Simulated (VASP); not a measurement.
# AlN (P6_3mc) in VASP: notebook

Aim: see how the results for AlN move with the level of theory and the settings. Levels: PBE, PBEsol, LDA. Tasks: G0W0 quasiparticle levels.

All numbers are computed with VASP 6.6.1; they aren't measurements. Logs are shortened: lines on timing, memory, paths and dates and some standing lists are left out, and cuts for length are marked.

## 1. The cell of the first run

It takes space group P6_3mc (No. 186, hexagonal). Conventional cell: a = 3.107 Å, b = 3.107 Å, c = 4.979 Å, α = 90.00°, β = 90.00°, γ = 120.00°. Al (site symmetry 3m) has 4 N at 1.89 to 1.90 Å within 2.5 Å. N (site symmetry 3m) has 4 Al at 1.89 to 1.90 Å within 2.5 Å.

## 2. G0W0 quasiparticle levels, PBE

File POSCAR:

```
AlN
1.0
    3.1066937622      0.0000000000      0.0000000000
   -1.5533468811      2.6904757198      0.0000000000
    0.0000000000      0.0000000000      4.9785915530
Al N
2 2
Direct
    0.3333333333      0.6666666667     -0.0032954729
    0.6666666667      0.3333333333      0.4967045271
    0.3333333333      0.6666666667      0.3782954729
    0.6666666667      0.3333333333      0.8782954729
```

File INCAR.step1:

```
  ALGO = Normal
  EDIFF = 1E-8
  ENCUT = 500
  GGA = PE
  ISMEAR = 0
  LASPH = T
  LCHARG = F
  LREAL = F
  LWAVE = T
  NELM = 80
  PREC = Accurate
  SIGMA = 0.01
```

File INCAR.step2:

```
  ALGO = Exact
  EDIFF = 1E-8
  ENCUT = 500
  GGA = PE
  ISMEAR = 0
  ISTART = 1
  LASPH = T
  LCHARG = F
  LOPTICS = T
  LREAL = F
  LWAVE = T
  NBANDS = 117
  NELM = 1
  PREC = Accurate
  SIGMA = 0.01
```

File INCAR.step3:

```
  ALGO = EVGW0
  EDIFF = 1E-8
  ENCUT = 500
  ENCUTGW = 60
  GGA = PE
  ISMEAR = 0
  ISTART = 1
  LASPH = T
  LCHARG = F
  LREAL = F
  LWAVE = F
  NBANDS = 117
  NBANDSGW = 16
  NELMGW = 1
  NOMEGA = 48
  PREC = Accurate
  PRECFOCK = Fast
  SIGMA = 0.01
```

File KPOINTS:

```
k-points
0
Gamma
  3 3 2
```

Potentials or basis: VASP PAW PBE potentials, release 64 (Al_GW, N_GW).

Started as:

```
$ cat potpaw_PBE.64/Al_GW/POTCAR potpaw_PBE.64/N_GW/POTCAR > POTCAR
$ cp INCAR.step1 INCAR
$ mpirun -np 1 vasp_std > vasp.out
$ cp INCAR.step2 INCAR
$ mpirun -np 1 vasp_std > vasp.out
$ cp INCAR.step3 INCAR
$ mpirun -np 1 vasp_std > vasp.out
```

OUTCAR:

```text
EDIFF = 1E-8
   ENCUT = 500
   ENCUTGW = 60
   GGA = PE
   ISMEAR = 0
   ISTART = 1
   LASPH = T
   LREAL = F
   NELMGW = 1
   PREC = Accurate
   PRECFOCK = Fast

 ion  position               nearest neighbor table
   1  0.333  0.667  0.997-   4 1.89   4 1.89   4 1.89   3 1.90
   2  0.667  0.333  0.497-   3 1.89   3 1.89   3 1.89   4 1.90
   3  0.333  0.667  0.378-   2 1.89   2 1.89   2 1.89   1 1.90
   4  0.667  0.333  0.878-   1 1.89   1 1.89   1 1.89   2 1.90

  LATTYP: Found a hexagonal cell.
 ALAT       =     3.1066937622
 C/A-ratio  =     1.6025369522

  Lattice vectors:

 A1 = (   3.1066937622,   0.0000000000,   0.0000000000)
 A2 = (  -1.5533468811,   2.6904757198,   0.0000000000)
 A3 = (   0.0000000000,   0.0000000000,   4.9785915530)

Analysis of symmetry for initial positions (statically):
=====================================================================
 Subroutine PRICEL returns:
 Original cell was already a primitive cell.

 Routine SETGRP: Setting up the symmetry group for a
 hexagonal supercell.

 Subroutine GETGRP returns: Found 12 space group operations
 (whereof  6 operations were pure point group operations)
 out of a pool of 24 trial point group operations.

The static configuration has the point symmetry C_3v.
 The point group associated with its full space group is C_6v.

Analysis of symmetry for dynamics (positions and initial velocities):
=====================================================================
 Subroutine PRICEL returns:
 Original cell was already a primitive cell.

 Routine SETGRP: Setting up the symmetry group for a
 hexagonal supercell.

 Subroutine GETGRP returns: Found 12 space group operations
 (whereof  6 operations were pure point group operations)
 out of a pool of 24 trial point group operations.

The dynamic configuration has the point symmetry C_3v.
 The point group associated with its full space group is C_6v.

 Subroutine INISYM returns: Found 12 space group operations
 (whereof  6 operations are pure point group operations),
 and found     1 'primitive' translations

----------------------------------------------------------------------------------------

                                     Primitive cell

  volume of cell :      41.6135

  direct lattice vectors                    reciprocal lattice vectors
     3.106693762  0.000000000  0.000000000     0.321885605  0.185840740  0.000000000
    -1.553346881  2.690475720  0.000000000     0.000000000  0.371681481  0.000000000
     0.000000000  0.000000000  4.978591553     0.000000000  0.000000000  0.200860020

  length of vectors
     3.106693762  3.106693762  4.978591553     0.371681481  0.371681481  0.200860020

  position of ions in fractional coordinates (direct lattice)
     0.333333333  0.666666667  0.996704527
     0.666666667  0.333333333  0.496704527
     0.333333333  0.666666667  0.378295473
     0.666666667  0.333333333  0.878295473

  ion indices of the primitive-cell ions
   primitive index   ion index
                 1           1
                 2           2
                 3           3
                 4           4

----------------------------------------------------------------------------------------

 KPOINTS: k-points

Automatic generation of k-mesh.
 Grid dimensions read from file:
 generate k-points for:    3    3    2

 Generating k-lattice:

  Cartesian coordinates                     Fractional coordinates (reciprocal lattice)
     0.107295202  0.061946913  0.000000000     0.333333333  0.000000000  0.000000000
     0.000000000  0.123893827  0.000000000     0.000000000  0.333333333  0.000000000
     0.000000000  0.000000000  0.100430010     0.000000000  0.000000000  0.500000000

  Length of vectors
     0.123893827  0.123893827  0.100430010

  Shift w.r.t. Gamma in fractional coordinates (k-lattice)
     0.000000000  0.000000000  0.000000000

 Subroutine IBZKPT returns following result:
 ===========================================

 Found      6 irreducible k-points:

 Following reciprocal coordinates:
            Coordinates               Weight
  0.000000  0.000000  0.000000      1.000000
  0.333333  0.000000  0.000000      6.000000
  0.333333  0.333333  0.000000      2.000000
  0.000000  0.000000  0.500000      1.000000
  0.333333  0.000000  0.500000      6.000000
  0.333333  0.333333  0.500000      2.000000
   k-points           NKPTS =      6   k-points in BZ     NKDIM =     18   number of bands    NBANDS=    117
   number of dos      NEDOS =    301   number of ions     NIONS =      4
   total plane-waves  NPLWV =  20736
   dimension x,y,z NGX =    24 NGY =   24 NGZ =   36
   dimension x,y,z NGXF=    48 NGYF=   48 NGZF=   72
   ions per type =               2   2
   NGX,Y,Z   is equivalent  to a cutoff of  12.84, 12.84, 12.02 a.u.
   NGXF,Y,Z  is equivalent  to a cutoff of  25.69, 25.69, 24.04 a.u.
 SYSTEM =  unknown system
   PREC   = accura    normal or accurate (medium, high low for compatibility)
   ISTART =      1    job   : 0-new  1-cont  2-samecut
   ICHARG =      0    charge: 1-file 2-atom 10-const
   ISPIN  =      1    spin polarized calculation?
   LNONCOLLINEAR =      F non collinear calculations
   LSORBIT =      F    spin-orbit coupling
   LASPH  =      T    aspherical Exc in radial PAW
   ENCUT  =  500.0 eV  36.75 Ry    6.06 a.u.   5.66  5.66  9.08*2*pi/ulx,y,z
   NELM   =     60;   NELMIN=  2; NELMDL=  0     # of ELM steps
   EDIFF  = 0.1E-07   stopping-criterion for ELM
   LREAL  =      F    real-space projection
   EDIFFG = 0.1E-06   stopping-criterion for IOM
   NSW    =      0    number of steps for IOM
   IBRION =     -1    ionic relax: 0-MD 1-quasi-New 2-CG
   NFREE  =      0    steps in history (QN), initial steepest desc. (CG)
   ISIF   =      0    stress and relaxation
   ISYM   =      3    0-nonsym 1-usesym 2-fastsym
   POTIM  = 0.5000    time-step for ionic-motion
   TEBEG  =    0.0;   TEEND  =   0.0 temperature during run
   PSTRESS=    0.0 pullay stress
   NELECT =      16.0000    total number of electrons
   NUPDOWN=      -1.0000    fix difference up-down
   EMIN   =  10.00;   EMAX   =-10.00  energy-range for DOS
   EFERMI =   0.00;   METHOD = LEGACY
   ISMEAR =     0;   SIGMA  =   0.01  broadening in eV -4-tet -1-fermi 0-gaus
   EFERMI_NEDOS =   21; number of points for ismear=-14 and -15
   IALGO  =     38    algorithm
   IMIX   =      4    mixing-type and parameters
     AMIX     =   0.40;   BMIX     =  1.00
     AMIX_MAG =   1.60;   BMIX_MAG =  1.00
  volume/ion in A,a.u.               =      10.40        70.21
  Fermi-wavevector in a.u.,A,eV,Ry     =   1.190429  2.249585 19.281103  1.417121
  Thomas-Fermi vector in A             =   2.326514
   LORBIT       =      0    0 simple, 1 ext, 2 COOP (PROOUT), +10 PAW based schemes
   GGA     = PE    functional components
   LHFCALC =     T    Hartree Fock is set to
   PRECFOCK=fast      Normal, Fast or Accurate (Low or Medium for compatibility)
   ENCUT4O =  -1.0   cutoff for four orbital integrals eV
   NKREDX  =     1    reduce k-point grid by
   NKREDY  =     1    reduce k-point grid by
   NKREDZ  =     1    reduce k-point grid by
   AEXX    =    1.0000 exact exchange contribution
   HFSCREEN=    0.0000 screening length (either q_TF or 0.3 A-1)
   HFSCREENC=   0.0000 screening length for correlation (either q_TF or 0.3 A-1)
   ENCUTFOCK=  -1.0 apply spherical cutoff to Coloumb kernel
   IVDW    =     0    specifies the selected vdW correction
   LEPSILON=     F    determine dielectric tensor
   LRPA    =     F    only Hartree local field effects (RPA)
   LRPAFORCE           =     F    calculate RPA forces
   ENCUTGW             =  60.0    cutoff for response function in eV
   ENCUTGWSOFT         =  48.0    soft cutoff for Coulomb kernel in GW response function in eV
   ENCUTLF             =  -1.0    cutoff for local field effects
   NELMGW              =     1    number of iterations in solving QP/BSE equation
   NELMHF              =     1    number of iterations in the inner HF iteration
   NKREDLFX            =     1    NKREDLFY  =   1   NKREDLFZ  =   1
 non-spin polarized calculation
 Gauss-broadening in eV      SIGMA  =   0.01
  energy-cutoff  :      500.00
  volume of cell :       41.61
 maximum number of plane-waves:      1087
 NGX is ok and might be reduce to    24
  NGX = 14; NGY = 14; NGZ = 24
   NGX = 11   NGY = 11   NGZ = 19
 maximum number of plane-waves:        48
 NGX is ok and might be reduce to    10

 QP shifts <psi_nk| G(iteration)W_0 |psi_nk>: iteration 1
 for sc-GW calculations column KS-energies equals QP-energies in previous step
 and V_xc(KS)=  KS-energies - (<T + V_ion + V_H > + <T+V_H+V_ion>^1  + <V_x>^1)

 k-point   1 :       0.0000    0.0000    0.0000
  band No.  KS-energies  QP-energies   sigma(KS)   V_xc(KS)     V^pw_x(r,r')   Z            occupation Imag(sigma)

      1     -10.0078     -11.3598     -16.6614     -14.7842     -24.7598       0.7202       2.0000       1.1979
      2      -7.8421      -9.0574     -18.0173     -16.3459     -25.8579       0.7271       2.0000       0.9225
      3      -0.8279      -1.9082     -14.0993     -12.6285     -18.5071       0.7345       2.0000       0.2355
      4       4.3550       3.7567     -17.0910     -16.3207     -20.8926       0.7766       2.0000       0.1170
      5       4.3550       3.7567     -17.0910     -16.3207     -20.8926       0.7766       2.0000       0.1170
      6       5.0087       4.5249     -17.4051     -16.7857     -21.1117       0.7811       2.0000       0.1083
[... 8 lines left out ...]
     15      18.3433      19.4283      -9.1346     -10.5000      -3.9627       0.7947       0.0000      -0.1741
     16      18.3433      19.4283      -9.1346     -10.5000      -3.9627       0.7947       0.0000      -0.1741

 k-point   2 :       0.3333    0.0000    0.0000
  band No.  KS-energies  QP-energies   sigma(KS)   V_xc(KS)     V^pw_x(r,r')   Z            occupation Imag(sigma)

      1      -8.7549     -10.0262     -17.2970     -15.5381     -25.2181       0.7228       2.0000       1.0261
      2      -7.3142      -8.4964     -18.4112     -16.7891     -26.1929       0.7287       2.0000       0.8413
      3       0.6808      -0.3115     -14.8658     -13.5458     -18.9216       0.7518       2.0000       0.1717
      4       0.7523      -0.2605     -14.6611     -13.3165     -18.6592       0.7533       2.0000       0.1696
      5       1.8740       0.9889     -15.6812     -14.5242     -19.5566       0.7650       2.0000       0.1443
      6       3.3638       2.5973     -16.4307     -15.4386     -20.2971       0.7727       2.0000       0.1266
[... 8 lines left out ...]
     15      17.3118      18.5560     -10.6084     -12.2055      -5.5219       0.7791       0.0000      -0.1644
     16      19.6179      20.7422      -9.9830     -11.4359      -4.3436       0.7738       0.0000      -0.2838
[... 48 lines left out ...]
      5       3.6402       2.9583     -16.3050     -15.4288     -19.9290       0.7781       2.0000       0.1176
      6       3.6402       2.9583     -16.3050     -15.4288     -19.9290       0.7781       2.0000       0.1176
[... 8 lines left out ...]
     15      18.3722      19.4385      -9.6707     -11.0251      -4.3760       0.7872       0.0000      -0.2128
     16      18.3722      19.4385      -9.6707     -11.0251      -4.3760       0.7872       0.0000      -0.2128

 k-point   6 :       0.3333    0.3333    0.5000
  band No.  KS-energies  QP-energies   sigma(KS)   V_xc(KS)     V^pw_x(r,r')   Z            occupation Imag(sigma)

      1      -7.4370      -8.6322     -18.3518     -16.7096     -26.1453       0.7278       2.0000       0.8553
      2      -7.4370      -8.6322     -18.3518     -16.7096     -26.1453       0.7278       2.0000       0.8553
      3       0.3487      -0.6498     -14.7937     -13.4528     -18.9748       0.7446       2.0000       0.1868
      4       0.3487      -0.6498     -14.7937     -13.4528     -18.9748       0.7446       2.0000       0.1868
      5       1.3212       0.3042     -14.7496     -13.4176     -18.5489       0.7636       2.0000       0.1492
      6       1.3212       0.3042     -14.7496     -13.4176     -18.5489       0.7636       2.0000       0.1492
[... 8 lines left out ...]
     15      19.0269      19.8676      -9.0622     -10.1246      -3.8987       0.7914       0.0000      -0.1960
     16      19.0269      19.8676      -9.0622     -10.1246      -3.8987       0.7914       0.0000      -0.1960
```

It took 1.7 min on 1 thread of Intel Xeon 8259CL, shared host; peak memory 0.37 GiB.

Results:

```
Band gap on the k mesh, mean-field level : 4.22 eV, direct
Quasiparticle gap                        : 5.33 eV
Least direct quasiparticle gap           : 5.33 eV
```

Caveat: the k points lie up to 0.78 Å⁻¹ apart; bands, screening cutoff and mesh are small and nothing is extrapolated, so the quasiparticle values aren't converged.

[end of part 1 of 2]
